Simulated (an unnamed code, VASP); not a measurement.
**CdI2 in VASP and in the unnamed code**

```
CELL_PARAMETERS angstrom
4.27211 0.00000 0.00000
-2.13605 3.69975 0.00000
0.00000 0.00000 6.90443
ATOMIC_POSITIONS crystal
I 0.66667 0.33333 0.75080
I 0.33333 0.66667 0.24920
Cd 0.00000 0.00000 0.00000
```

Change from the starting cell: volume scaled by 1.02.

Alike in both runs: task single point; functional PBE; k mesh 7 × 7 × 4; occupations fermi-dirac, width 0.05 eV; no spin polarisation.

|  | VASP | unnamed code |
| --- | --- | --- |
| version | VASP 6.6.1 | unnamed code |
| potentials or method | VASP PAW PBE potentials, release 64 (I, Cd), cutoff 500 eV | all-electron LAPW, scalar-relativistic |

VASP gave:

| Item | Value |
| --- | --- |
| gap on the k mesh at the Fermi level (eV) | 2.39 |
| least direct gap on the mesh (eV) | 2.54 |
| pressure (GPa) | 1.2 |
| rms of the force components (eV/Å) | 0.016 |

Task: Estimate the unnamed code's values.

Result: gap on the k mesh at the Fermi level (eV): 2.40; least direct gap on the mesh (eV): 2.56; pressure (GPa): 1.1; rms of the force components (eV/Å): 0.007.

Atom by atom the forces differ by 0.009 eV/Å (rms over components). The unnamed code ran all-electron here, and VASP with PAW potentials.

Spin-orbit coupling is off throughout.

Cost of the runs:

|  | VASP | unnamed code |
| --- | --- | --- |
| wall time | not given | 21 s |
| run on | 1 core | 2 threads |
| processor | Intel Xeon 6975P-C (Granite Rapids) | AMD EPYC 7R43 (Zen 3) |
| launch command | `mpirun -np 1 vasp_std > vasp.out` | `dft run input.yaml --threads 2 --pin off --max-ram 6144MiB --backend cpu --events-out ev --progress --plain --runs-dir out` |

Each run was timed once on a shared host, so it is rough. A time includes anything else that the run computed. The unnamed code was a development build.
